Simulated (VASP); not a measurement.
# InAs (I-4m2) in VASP: single point with HSE06

Aim: the single point of InAs with HSE06.

All numbers are computed with VASP 6.6.1; they aren't measurements. Logs are shortened: lines on timing, memory, paths and dates and some standing lists are left out, and cuts for length are marked.

**1. The cell of the first run**

Symmetry: I-4m2, No. 119, tetragonal system. Conventional cell: a = 4.369 Å, b = 4.369 Å, c = 6.109 Å, α = 90.00°, β = 90.00°, γ = 90.00°. Within 3.5 Å of In (site symmetry -4m2) lie 4 As at 2.67 Å. Within 3.5 Å of As (site symmetry -4m2) lie 4 In at 2.67 Å.

**2. Single point, HSE06 (biaxial xy strain +1.1%)**

Input file POSCAR:

```
InAs
1.0
    0.0000000000      3.0891073378      3.0545904655
    3.0891073378      0.0000000000      3.0545904655
    3.0891073378      3.0891073378      0.0000000000
In As
1 1
Direct
    0.0000000000      0.0000000000      0.0000000000
    0.2500000000      0.2500000000      0.2500000000
```

Input file INCAR.step1:

```
PREC = Accurate
ENCUT = 520
EDIFF = 1E-5
ISMEAR = -1
SIGMA = 0.02
LREAL = F
LASPH = T
NELM = 100
ALGO = Normal
ISIF = 2
LWAVE = T
LCHARG = F
GGA = PE
NBANDS = 16
KPAR = 2
```

Input file INCAR.step2:

```
PREC = Accurate
ENCUT = 520
EDIFF = 1E-6
ISMEAR = -1
SIGMA = 0.02
LREAL = F
LASPH = T
NELM = 100
ALGO = Normal
ISIF = 2
LWAVE = F
LCHARG = F
GGA = PE
LHFCALC = T
HFSCREEN = 0.2079
PRECFOCK = Normal
ISTART = 1
NBANDS = 16
KPAR = 2
```

Input file KPOINTS:

```
regular mesh
0
Gamma
  6 6 6
```

Potentials or basis: VASP PAW PBE potentials, release 64 (In_d, As).

Run with:

```
$ cat potpaw_PBE.64/In_d/POTCAR potpaw_PBE.64/As/POTCAR > POTCAR
$ cp INCAR.step1 INCAR
$ mpirun -np 2 vasp_std > vasp.out
$ cp INCAR.step2 INCAR
$ mpirun -np 2 vasp_std > vasp.out
```

OUTCAR:

```text
PREC = Accurate
   ENCUT = 520
   EDIFF = 1E-6
   ISMEAR = -1
   LREAL = F
   LASPH = T
   NELM = 100
   ISIF = 2
   GGA = PE
   LHFCALC = T
   HFSCREEN = 0.2079
   PRECFOCK = Normal
   ISTART = 1

 ion  position               nearest neighbor table
   1  0.000  0.000  0.000-   2 2.67   2 2.67   2 2.67   2 2.67
   2  0.250  0.250  0.250-   1 2.67   1 2.67   1 2.67   1 2.67

  LATTYP: Found a body centered tetragonal cell.
 ALAT       =     4.3686574927
 C/A-ratio  =     1.3984115123

  Lattice vectors:

 A1 = (   0.0000000000,  -3.0891073378,  -3.0545904655)
 A2 = (   0.0000000000,   3.0891073378,  -3.0545904655)
 A3 = (   3.0891073378,   0.0000000000,   3.0545904655)

Analysis of symmetry for initial positions (statically):
=====================================================================
 Subroutine PRICEL returns:
 Original cell was already a primitive cell.

 Routine SETGRP: Setting up the symmetry group for a
 body centered tetragonal supercell.

 Subroutine GETGRP returns: Found  8 space group operations
 (whereof  8 operations were pure point group operations)
 out of a pool of 16 trial point group operations.

The static configuration has the point symmetry D_2d.

Analysis of symmetry for dynamics (positions and initial velocities):
=====================================================================
 Subroutine PRICEL returns:
 Original cell was already a primitive cell.

 Routine SETGRP: Setting up the symmetry group for a
 body centered tetragonal supercell.

 Subroutine GETGRP returns: Found  8 space group operations
 (whereof  8 operations were pure point group operations)
 out of a pool of 16 trial point group operations.

The dynamic configuration has the point symmetry D_2d.

 Subroutine INISYM returns: Found  8 space group operations
 (whereof  8 operations are pure point group operations),
 and found     1 'primitive' translations

----------------------------------------------------------------------------------------

                                     Primitive cell

  volume of cell :      58.2974

  direct lattice vectors                    reciprocal lattice vectors
     0.000000000  3.089107338  3.054590466    -0.161859057  0.161859057  0.163688064
     3.089107338  0.000000000  3.054590466     0.161859057 -0.161859057  0.163688064
     3.089107338  3.089107338  0.000000000     0.161859057  0.161859057 -0.163688064

  length of vectors
     4.344318940  4.344318940  4.368657493     0.281408050  0.281408050  0.281408050

  position of ions in fractional coordinates (direct lattice)
     0.000000000  0.000000000  0.000000000
     0.250000000  0.250000000  0.250000000

  ion indices of the primitive-cell ions
   primitive index   ion index
                 1           1
                 2           2

----------------------------------------------------------------------------------------

 KPOINTS: regular mesh

Automatic generation of k-mesh.
 Grid dimensions read from file:
 generate k-points for:    6    6    6

 Generating k-lattice:

  Cartesian coordinates                     Fractional coordinates (reciprocal lattice)
    -0.026976509  0.026976509  0.027281344     0.166666667 -0.000000000  0.000000000
     0.026976509 -0.026976509  0.027281344    -0.000000000  0.166666667  0.000000000
     0.026976509  0.026976509 -0.027281344     0.000000000  0.000000000  0.166666667

  Length of vectors
     0.046901342  0.046901342  0.046901342

  Shift w.r.t. Gamma in fractional coordinates (k-lattice)
     0.000000000  0.000000000  0.000000000

 Subroutine IBZKPT returns following result:
 ===========================================

 Found     30 irreducible k-points:

 Following reciprocal coordinates:
            Coordinates               Weight
  0.000000  0.000000  0.000000      1.000000
  0.166667  0.000000  0.000000      8.000000
  0.333333  0.000000  0.000000      8.000000
  0.500000  0.000000  0.000000      4.000000
  0.166667  0.166667  0.000000      2.000000
  0.333333  0.166667  0.000000      8.000000
[... 16 lines left out ...]
  0.333333  0.000000  0.333333      4.000000
  0.500000 -0.000000  0.333333     16.000000
 [... further k-points ...]
   k-points           NKPTS =     30   k-points in BZ     NKDIM =    216   number of bands    NBANDS=     16
   number of dos      NEDOS =    301   number of ions     NIONS =      2
   total plane-waves  NPLWV =  32768
   dimension x,y,z NGX =    32 NGY =   32 NGZ =   32
   dimension x,y,z NGXF=    64 NGYF=   64 NGZF=   64
   ions per type =               1   1
   NGX,Y,Z   is equivalent  to a cutoff of  12.25, 12.25, 12.18 a.u.
   NGXF,Y,Z  is equivalent  to a cutoff of  24.49, 24.49, 24.35 a.u.
 SYSTEM =  unknown system
   PREC   = accura    normal or accurate (medium, high low for compatibility)
   ISTART =      1    job   : 0-new  1-cont  2-samecut
   ICHARG =      0    charge: 1-file 2-atom 10-const
   ISPIN  =      1    spin polarized calculation?
   LNONCOLLINEAR =      F non collinear calculations
   LSORBIT =      F    spin-orbit coupling
   LASPH  =      T    aspherical Exc in radial PAW
   ENCUT  =  520.0 eV  38.22 Ry    6.18 a.u.   8.08  8.08  8.12*2*pi/ulx,y,z
   NELM   =    100;   NELMIN=  2; NELMDL=  0     # of ELM steps
   EDIFF  = 0.1E-05   stopping-criterion for ELM
   LREAL  =      F    real-space projection
   EDIFFG = 0.1E-04   stopping-criterion for IOM
   NSW    =      0    number of steps for IOM
   IBRION =     -1    ionic relax: 0-MD 1-quasi-New 2-CG
   NFREE  =      0    steps in history (QN), initial steepest desc. (CG)
   ISIF   =      2    stress and relaxation
   ISYM   =      3    0-nonsym 1-usesym 2-fastsym
   POTIM  = 0.5000    time-step for ionic-motion
   TEBEG  =    0.0;   TEEND  =   0.0 temperature during run
   PSTRESS=    0.0 pullay stress
   NELECT =      18.0000    total number of electrons
   NUPDOWN=      -1.0000    fix difference up-down
   EMIN   =  10.00;   EMAX   =-10.00  energy-range for DOS
   EFERMI =   0.00;   METHOD = LEGACY
   ISMEAR =    -1;   SIGMA  =   0.02  broadening in eV -4-tet -1-fermi 0-gaus
   EFERMI_NEDOS =   21; number of points for ismear=-14 and -15
   IALGO  =     38    algorithm
   IMIX   =      1    mixing-type and parameters
     AMIX     =   0.40;   BMIX     =  1.00
     AMIX_MAG =   1.60;   BMIX_MAG =  1.00
  volume/ion in A,a.u.               =      29.15       196.71
  Fermi-wavevector in a.u.,A,eV,Ry     =   1.106495  2.090972 16.658028  1.224331
  Thomas-Fermi vector in A             =   2.242996
   LORBIT       =      0    0 simple, 1 ext, 2 COOP (PROOUT), +10 PAW based schemes
   GGA     = PE    functional components
   LHFCALC =     T    Hartree Fock is set to
   PRECFOCK=normal    Normal, Fast or Accurate (Low or Medium for compatibility)
   ENCUT4O =  -1.0   cutoff for four orbital integrals eV
   NKREDX  =     1    reduce k-point grid by
   NKREDY  =     1    reduce k-point grid by
   NKREDZ  =     1    reduce k-point grid by
   AEXX    =    0.2500 exact exchange contribution
   HFSCREEN=    0.2079 screening length (either q_TF or 0.3 A-1)
   HFSCREENC=   0.2079 screening length for correlation (either q_TF or 0.3 A-1)
   ENCUTFOCK=  -1.0 apply spherical cutoff to Coloumb kernel
   IVDW    =     0    specifies the selected vdW correction
   LEPSILON=     F    determine dielectric tensor
   LRPA    =     F    only Hartree local field effects (RPA)
 non-spin polarized calculation
  energy-cutoff  :      520.00
  volume of cell :       58.30
 maximum number of plane-waves:      1588
  NGX = 28; NGY = 28; NGZ = 28

 number of electron      18.0000005 magnetization

 Free energy of the ion-electron system (eV)
  ---------------------------------------------------
  ext. energy  EPLUGINS =         0.00000000
  ---------------------------------------------------
  free energy    TOTEN  =        -9.20941899 eV

  energy without entropy =       -9.20939642  energy(sigma->0) =       -9.20940771

 E-fermi :   3.7155     XC(G=0):  -7.4002

 val. band max:        3.6222916053   @ k =   0.0000   0.0000   0.0000
 cond. band min:       3.8062706959   @ k =   0.0000   0.0000   0.0000
 fundamental gap:      0.1839790906
 Fermi energy:         3.7155101628

 k-point     1 :       0.0000    0.0000    0.0000
  band No.  band energies     occupation
      1     -12.4666      2.00000
      2     -12.4666      2.00000
      3     -12.4626      2.00000
      4     -12.3544      2.00000
      5     -12.3516      2.00000
      6      -9.0973      2.00000
[... 8 lines left out ...]
     15      13.9377      0.00000
     16      14.1242      0.00000

 k-point     2 :       0.1667    0.0000    0.0000
  band No.  band energies     occupation
      1     -12.4890      2.00000
      2     -12.4585      2.00000
      3     -12.4558      2.00000
      4     -12.3546      2.00000
      5     -12.3514      2.00000
      6      -8.8180      2.00000
[... 8 lines left out ...]
     15      12.9022      0.00000
     16      13.0366      0.00000

 k-point     3 :       0.3333    0.0000    0.0000
  band No.  band energies     occupation
      1     -12.5338      2.00000
      2     -12.4448      2.00000
      3     -12.4423      2.00000
      4     -12.3522      2.00000
      5     -12.3482      2.00000
      6      -8.1244      2.00000
[... 8 lines left out ...]
     15      13.4466      0.00000
     16      13.4548      0.00000

 k-point     4 :       0.5000    0.0000    0.0000
  band No.  band energies     occupation
      1     -12.5551      2.00000
      2     -12.4395      2.00000
      3     -12.4372      2.00000
      4     -12.3493      2.00000
      5     -12.3449      2.00000
      6      -7.6539      2.00000
[... 8 lines left out ...]
     15      15.1378      0.00000
     16      15.2253      0.00000
[... 324 lines left out ...]
 k-point    22 :      -0.3333    0.5000    0.1667
  band No.  band energies     occupation
      1     -12.5919      2.00000
      2     -12.4168      2.00000
      3     -12.4022      2.00000
      4     -12.3732      2.00000
      5     -12.3400      2.00000
      6      -7.0670      2.00000
[... 8 lines left out ...]
     15      16.0358      0.00000
     16      16.2232      0.00000

 k-point    23 :       0.3333    0.0000    0.3333
  band No.  band energies     occupation
      1     -12.5753      2.00000
      2     -12.4154      2.00000
      3     -12.4141      2.00000
      4     -12.3734      2.00000
      5     -12.3404      2.00000
      6      -7.7937      2.00000
[... 8 lines left out ...]
     15      15.2568      0.00000
     16      16.6572      0.00000

 k-point    24 :       0.5000   -0.0000    0.3333
  band No.  band energies     occupation
      1     -12.5905      2.00000
      2     -12.4114      2.00000
      3     -12.4064      2.00000
      4     -12.3727      2.00000
      5     -12.3403      2.00000
      6      -7.2862      2.00000
[... 8 lines left out ...]
     15      15.6567      0.00000
     16      16.2547      0.00000

 [... further k-points ...]
[... 5 lines left out ...]
  --------------------------------------------------------------------------------------
  -------------------------------------------------------------------------------------
  Total       -0.5911100     -0.5911100     -0.4271387      0.0000000     -0.0000000      0.0000000
  in kB      -16.2453804    -16.2453804    -11.7389844      0.0000000     -0.0000000      0.0000000
  external PRESSURE =     -14.7432484 kB  Pullay stress =       0.0000000 kB

 VOLUME and BASIS-vectors are now :
 -----------------------------------------------------------------------------
  energy-cutoff  :      520.00
  volume of cell :       58.30
      direct lattice vectors                 reciprocal lattice vectors
     0.000000000  3.089107338  3.054590466    -0.161859057  0.161859057  0.163688064
     3.089107338  0.000000000  3.054590466     0.161859057 -0.161859057  0.163688064
     3.089107338  3.089107338  0.000000000     0.161859057  0.161859057 -0.163688064

 POSITION                                       TOTAL-FORCE (eV/Angst)
 -----------------------------------------------------------------------------------
      0.00000      0.00000      0.00000        -0.000000     -0.000000      0.000000
      1.54455      1.54455      1.52730         0.000000      0.000000     -0.000000
 -----------------------------------------------------------------------------------
    total drift:                               -0.000001     -0.000001      0.000002

  FREE ENERGIE OF THE ION-ELECTRON SYSTEM (eV)
  ---------------------------------------------------
  free  energy   TOTEN  =        -9.2094189949 eV

  energy  without entropy=       -9.2093964151  energy(sigma->0) =       -9.20940771
```

It took 74 min on 2 MPI ranks of Intel Xeon Platinum 8259CL at 2.50GHz (Skylake/Cascade Lake), shared host; peak memory 0.32 GiB.

What came out:

```
Free energy            : -9.2094 eV
Pressure               : -1.5 GPa
Band gap on the k mesh : 0.18 eV
```

Stress tensor (GPa, compression positive):
```
-1.62  0.00  0.00
 0.00 -1.62  0.00
 0.00  0.00 -1.17
```

Caveat: the cell differs from its parent crystal (biaxial xy strain +1.1%); the PAW data sets were made with another functional, which shifts forces and pressure a little; spin-orbit coupling is left out, which moves the levels of the heavy elements.
